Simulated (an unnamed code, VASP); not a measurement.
One calculation of Si7Ge, two programs

POSCAR

```
Si7Ge
1.0
    5.5083809329      0.0000000000      0.0000000000
    0.0000000000      5.5083809329      0.0000000000
    0.0000000000      0.0000000000      5.5083809329
Si Ge
7 1
Direct
    0.2524750152      0.2524750152      0.2524750152
    0.0000000000      0.5000000000      0.5000000000
    0.5000000000      0.5000000000      0.0000000000
    0.5000000000      0.0000000000      0.5000000000
    0.7475249848      0.2524750152      0.7475249848
    0.7475249848      0.7475249848      0.2524750152
    0.2524750152      0.7475249848      0.7475249848
    0.0000000000      0.0000000000      0.0000000000
```

The input INCAR.step1:

```
PREC = Accurate ; ENCUT = 520
ISMEAR = 0 ; SIGMA = 0.02
LREAL = False ; LASPH = True
NELM = 80 ; NBANDS = 31
GGA = PE ; ALGO = Normal
EDIFF = 1E-4 ; LWAVE = True
LCHARG = False
```

INCAR.step2

```
PREC = Accurate ; ENCUT = 520
EDIFF = 1E-6 ; ISMEAR = 0
SIGMA = 0.02 ; LREAL = False
LASPH = True ; NELM = 80
ALGO = Normal ; ISIF = 2
LWAVE = False ; LCHARG = False
METAGGA = R2SCAN ; LMIXTAU = True
NBANDS = 31 ; ISTART = 1
```

Contents of KPOINTS:

```
Automatic mesh
0
Gamma
  8 8 8
```

Input for the unnamed code:

```yaml
crystal:
  lattice:
    - [5.5083809329, 0.0, 0.0]
    - [0.0, 5.5083809329, 0.0]
    - [0.0, 0.0, 5.5083809329]
  atoms:
    - { symbol: Si, position: [0.2524750152, 0.2524750152, 0.2524750152] }
    - { symbol: Si, position: [0.0, 0.5, 0.5] }
    - { symbol: Si, position: [0.5, 0.5, 0.0] }
    - { symbol: Si, position: [0.5, 0.0, 0.5] }
    - { symbol: Si, position: [0.7475249848, 0.2524750152, 0.7475249848] }
    - { symbol: Si, position: [0.7475249848, 0.7475249848, 0.2524750152] }
    - { symbol: Si, position: [0.2524750152, 0.7475249848, 0.7475249848] }
    - { symbol: Ge, position: [0.0, 0.0, 0.0] }
basis:
  ecutwfc: 500
kpoints:
  mp_grid: { grid: [8, 8, 8] }
  band_path: { path: [VBM, CBM], npoints: 2 }
hamiltonian:
  xc: r2scan
scf:
  occupations: { method: gaussian, width: 0.02 }
output:
  forces: true
  stress: true
  eigenvalues: true
checkpoint:
  read: start.run
  write: ck
  compress: false
  write_wavefunctions: false
  write_every: 100000
```

Alike in both runs: task single point; functional r2SCAN; k mesh 8 × 8 × 8; occupations gaussian, width 0.02 eV; no spin polarisation.

|  | VASP | unnamed code |
| --- | --- | --- |
| version | VASP 6.6.1 | unnamed code |
| potentials or method | VASP PAW PBE potentials, release 64 (Si, Ge_d) | scalar-relativistic, plane waves, PAW |
| plane-wave cutoff (eV) | 520 | 500 |
| valence electrons in the cell | 42 | 42 |

VASP gave:

* gap on the k mesh at the Fermi level (eV): 0.64
* least direct gap on the mesh (eV): 0.64
* pressure (GPa): -2.1
* rms of the force components (eV/Å): 0.006

**Question.** Estimate the unnamed code's values.

**Answer.** gap on the k mesh at the Fermi level (eV): 0.63; least direct gap on the mesh (eV): 0.63; pressure (GPa): -2.0; rms of the force components (eV/Å): 0.001.

VASP's potentials were made for PBE, not for r2SCAN. Atom by atom the forces differ by 0.006 eV/Å (rms over components).

Time and hardware:

|  | unnamed code | VASP |
| --- | --- | --- |
| wall time | 21 s | not given |
| run on | 2 threads | 1 core |
| processor | Intel Xeon 6975P-C (Granite Rapids) | Intel Xeon 6975P-C (Granite Rapids) |
| launch command | `dft run input.yaml --threads 2 --pin off --max-ram 5120MiB --backend cpu --events-out ev --progress --plain --runs-dir out` | `mpirun -np 1 vasp_std > vasp.out` |

Each time is that of a single run on a host shared with other jobs, which can slow it. A time includes anything else that the run computed. The unnamed code was a development build. These times show the scale of the cost.
